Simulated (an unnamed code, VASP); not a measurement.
YSbPb2O6 in VASP and in the unnamed code

```
CELL_PARAMETERS angstrom
5.09830 -2.91917 0.00000
5.09830 2.91917 0.00000
-3.25654 0.00000 9.63022
ATOMIC_POSITIONS crystal
Y 0.74800 0.25200 0.25000
Y 0.25200 0.74800 0.75000
Sb 0.00000 0.50000 0.00000
Sb 0.50000 0.00000 0.50000
Pb 0.34902 0.91382 0.12690
Pb 0.08618 0.65098 0.37310
Pb 0.65098 0.08618 0.87310
Pb 0.91382 0.34902 0.62690
O 0.89290 0.31210 0.08850
O 0.68790 0.10710 0.41150
O 0.10710 0.68790 0.91150
O 0.31210 0.89290 0.58850
O 0.10990 0.18390 0.85170
O 0.81610 0.89010 0.64830
O 0.89010 0.81610 0.14830
O 0.18390 0.10990 0.35170
O 0.33060 0.35960 0.61560
O 0.64040 0.66940 0.88440
O 0.66940 0.64040 0.38440
O 0.35960 0.33060 0.11560
```

Alike in both runs: task relaxation of cell and atoms; functional r2SCAN; k mesh 4 × 4 × 2; occupations fermi-dirac, width 0.02 eV; no spin polarisation.

```csv
,VASP,unnamed code
version,VASP 6.6.1,unnamed code
potentials or method,"VASP PAW PBE potentials, release 64 (Y_sv, Sb, Pb_d, O)",PAW plane waves
plane-wave cutoff (eV),600,500
valence electrons in the cell,160,180
```

The unnamed code gave:

- gap on the k mesh at the Fermi level, each at its own relaxed structure (eV): 3.31
- relaxed volume (Å³/atom): 14.46
- relaxed length of the cell vector where the two differ most in proportion (Å): 5.892

Problem. What did VASP give for the same quantities?

Solution. gap on the k mesh at the Fermi level, each at its own relaxed structure (eV): 3.27; relaxed volume (Å³/atom): 14.44; relaxed length of the cell vector where the two differ most in proportion (Å): 5.889.

VASP's potentials were made for PBE, not for r2SCAN. VASP's potentials hold 160 valence electrons a cell and the unnamed code's 180, so a difference there can come from the potentials and not from the codes.

Neither program's run includes spin-orbit coupling.

Run times:

- unnamed code: 58 s of wall time on 6 threads of an Intel Xeon Platinum 8488C (Sapphire Rapids), started by `dft run input.yaml --threads 6 --pin off --max-ram 14336MiB --backend cpu --events-out ev --progress --plain --runs-dir out`.

Each time is that of a single run on a shared host, so it is rough. The unnamed code's time covers its whole relaxation, of 6 steps. The unnamed code was a development build.
